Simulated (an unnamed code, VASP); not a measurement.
Given: the input of a run of the unnamed code on InSe.

Contents of input.yaml:

```yaml
crystal:
  lattice:
    - [5.7074535273, -2.0127055746, 0.0]
    - [5.7074535273, 2.0127055746, 0.0]
    - [-1.6880551226, 0.0, 4.6739460813]
  atoms:
    - { symbol: In, position: [0.88820325, 0.88820325, 0.04684136] }
    - { symbol: In, position: [0.11179675, 0.11179675, 0.95315864] }
    - { symbol: Se, position: [0.66092759, 0.66092759, 0.66895562] }
    - { symbol: Se, position: [0.33907241, 0.33907241, 0.33104438] }
kpoints:
  mp_grid: { grid: [7, 7, 6] }
scf:
  occupations: { method: fermi_dirac, width: 0.05 }
hamiltonian:
  xc: pbe
  pseudopotentials: { kind: all_electron, lapw: { basis_error: 0.001 } }
output:
  forces: true
  stress: true
  eigenvalues: true
```

Potentials or basis: all-electron LAPW, scalar-relativistic.

Launch:

```bash
$ dft run input.yaml --threads 2 --pin off --max-ram 6144MiB --backend cpu --events-out ev --progress --plain --runs-dir out
```

Q: Translate it to VASP 6.6.1. Potentials there: VASP PAW PBE potentials, release 64 (In_d, Se).

A: As run (the cutoff follows the program's own potentials):

Contents of INCAR:

```
SYSTEM = InSe
PREC     = Accurate       ! precision mode
ENCUT    = 520            ! plane-wave cutoff, eV
EDIFF    = 1E-6           ! SCF threshold, eV
ISMEAR   = -1             ! smearing method
SIGMA    = 0.05           ! smearing width, eV
LREAL    = .FALSE.        ! projectors in reciprocal space
LASPH    = .TRUE.         ! aspherical terms in the spheres
NELM     = 100            ! most SCF steps
ALGO     = Normal         ! electronic algorithm
ISIF     = 2              ! what is computed and relaxed
LWAVE    = .FALSE.        ! write WAVECAR
LCHARG   = .TRUE.         ! write CHGCAR
GGA      = PE             ! functional
LELF     = .TRUE.         ! ELF
LVHAR    = .TRUE.       
NBANDS   = 27             ! bands
```

The input KPOINTS:

```
regular mesh
0
G
  7 7 6
  0 0 0
```

The input POSCAR:

```
InSe
1.0
    5.7074535273     -2.0127055746      0.0000000000
    5.7074535273      2.0127055746      0.0000000000
   -1.6880551226      0.0000000000      4.6739460813
In Se
2 2
Direct
    0.8882032500      0.8882032500      0.0468413600
    0.1117967500      0.1117967500      0.9531586400
    0.6609275900      0.6609275900      0.6689556200
    0.3390724100      0.3390724100      0.3310443800
```

Potentials or basis: VASP PAW PBE potentials, release 64 (In_d, Se).

The run is started by

```console
$ cat potpaw_PBE.64/In_d/POTCAR potpaw_PBE.64/Se/POTCAR > POTCAR
$ mpirun -np 1 vasp_std > vasp.out
```

Both were run:

|  | VASP | unnamed code | unnamed code less VASP |
| --- | --- | --- | --- |
| gap on the k mesh at the Fermi level (eV) | 1.24 | 1.25 | +0.010 |
| least direct gap on the mesh (eV) | 1.42 | 1.43 | +0.010 |
| pressure (GPa) | 5.4 | 5.3 | -0.06 |
| traceless stress, the component that is largest in VASP (GPa) | -0.62 | -0.61 | +0.005 |
| rms of the force components (eV/Å) | 0.356 | 0.348 | -0.0083 |

Atom by atom the forces differ by 0.009 eV/Å (rms over components). The unnamed code ran all-electron here, and VASP with PAW potentials.

How long it took:

|  | unnamed code | VASP |
| --- | --- | --- |
| wall time | 26 s | not given |
| run on | 2 threads | 1 core |
| processor | Intel Xeon 6975P-C (Granite Rapids) | Intel Xeon 6975P-C (Granite Rapids) |
| launch command | `dft run input.yaml --threads 2 --pin off --max-ram 6144MiB --backend cpu --events-out ev --progress --plain --runs-dir out` | `mpirun -np 1 vasp_std > vasp.out` |

Each time is that of a single run on a shared host, so it is rough. A time includes anything else that the run computed. The unnamed code was a development build.
